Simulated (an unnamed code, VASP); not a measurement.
## Two plane-wave programs on FePb2O4

File INCAR:

```
  PREC = Accurate
  ENCUT = 600
  EDIFF = 1E-7
  ISMEAR = 0
  SIGMA = 0.15
  LREAL = F
  LASPH = T
  NELM = 150
  ALGO = Normal
  ISIF = 3
  LWAVE = F
  LCHARG = F
  ISPIN = 2
  MAGMOM = 4 0 0 0 0 0 0
  LORBIT = 11
  LMAXMIX = 4
  GGA = PE
  IBRION = 2
  NSW = 36
  EDIFFG = -0.08
```

File KPOINTS:

```
regular mesh
0
Gamma
  3 3 3
```

File POSCAR:

```
FePb2O4
1.0
    5.3002816000      0.0000000000      0.0000000000
   -2.6501408000      4.5901785100      0.0000000000
    0.0000000000      0.0000000000      4.8088465300
Fe Pb O
1 2 4
Direct
    0.0000000000      0.0000000000      0.0000000000
    0.3333333300      0.6666666700      0.0000000000
    0.6666666700      0.3333333300      0.0000000000
    0.3333333300      0.6666666700      0.6282876200
    0.6666666700      0.3333333300      0.6282876200
    0.6666666700      0.3333333300      0.3717123800
    0.3333333300      0.6666666700      0.3717123800
```

Input for the unnamed code:

```yaml
crystal:
  lattice:
    - [5.3002816, 0.0, 0.0]
    - [-2.6501408, 4.59017851, 0.0]
    - [0.0, 0.0, 4.80884653]
  atoms:
    - { symbol: Fe, position: [0.0, 0.0, 0.0], spin: 4.0 }
    - { symbol: Pb, position: [0.33333333, 0.66666667, 0.0] }
    - { symbol: Pb, position: [0.66666667, 0.33333333, 0.0] }
    - { symbol: O, position: [0.33333333, 0.66666667, 0.62828762] }
    - { symbol: O, position: [0.66666667, 0.33333333, 0.62828762] }
    - { symbol: O, position: [0.66666667, 0.33333333, 0.37171238] }
    - { symbol: O, position: [0.33333333, 0.66666667, 0.37171238] }
basis:
  ecutwfc: 420
kpoints:
  mp_grid: { grid: [3, 3, 3] }
hamiltonian:
  xc: pbe
scf:
  occupations: { method: gaussian, width: 0.15 }
  lower_state_search: "off"
output:
  forces: true
  stress: true
  eigenvalues: true
  populations: true
magnetization:
  spin_polarized: true
relax:
  adjacent_minimum: "off"
  f_tol: 0.08
  max_steps: 16
  cell: { stress_tol: 0.8 }
```

Alike in both runs: task relaxation of cell and atoms; functional PBE; k mesh 3 × 3 × 3; occupations gaussian, width 0.15 eV; collinear spin.

```csv
,VASP,unnamed code
version,VASP 6.6.1,unnamed code
potentials or method,"VASP PAW PBE potentials, release 64 (Fe, Pb_d, O), cutoff 600 eV","scalar-relativistic, plane waves, PAW"
valence electrons in the cell,60,68
```

The unnamed code gave:

```
gap on the k mesh at the Fermi level, each at its own relaxed structure (eV) : none
net moment per atom (μB)                                                     : 0.75
size of the moment on the site where the two differ most (μB)                : 3.04
relaxed volume (Å³/atom)                                                     : 22.78
relaxed cell length with the largest relative difference (Å)                 : 5.445
```

Task: Estimate VASP's values.

Result: gap on the k mesh at the Fermi level, each at its own relaxed structure (eV): none; net moment per atom (μB): 0.74; size of the moment on the site where the two differ most (μB): 2.87; relaxed volume (Å³/atom): 21.93; relaxed cell length with the largest relative difference (Å): 5.329.

Site moments also hang on the region over which each program counts them. A gap of «none» marks a metal or a gap that the smearing closes. VASP's potentials hold 60 valence electrons a cell and the unnamed code's 68, so a difference there can come from the potentials and not from the codes.

The k mesh is coarse, so the values compare programs but aren't converged. Neither program's run includes spin-orbit coupling. Noted on VASP's run: the standard files for N, O and F lose accuracy on very short bonds; the volume moved by over 15 %.

Cost of the runs:

|  | unnamed code | VASP |
| --- | --- | --- |
| wall time | 127 s | not given |
| run on | 1 thread | 1 core |
| processor | Intel Xeon Platinum 8259CL (Skylake/Cascade Lake) | Intel Xeon Platinum 8559C (Emerald Rapids) |
| launch command | `dft run input.yaml --threads 1 --pin off --max-ram 2560MiB --backend cpu --events-out ev --progress --plain --runs-dir out` | `mpirun -np 1 vasp_std > vasp.out` |

Each time is that of a single run on a host shared with other jobs, which can slow it. The unnamed code's time covers its whole relaxation, of 16 steps. The unnamed code was a development build.
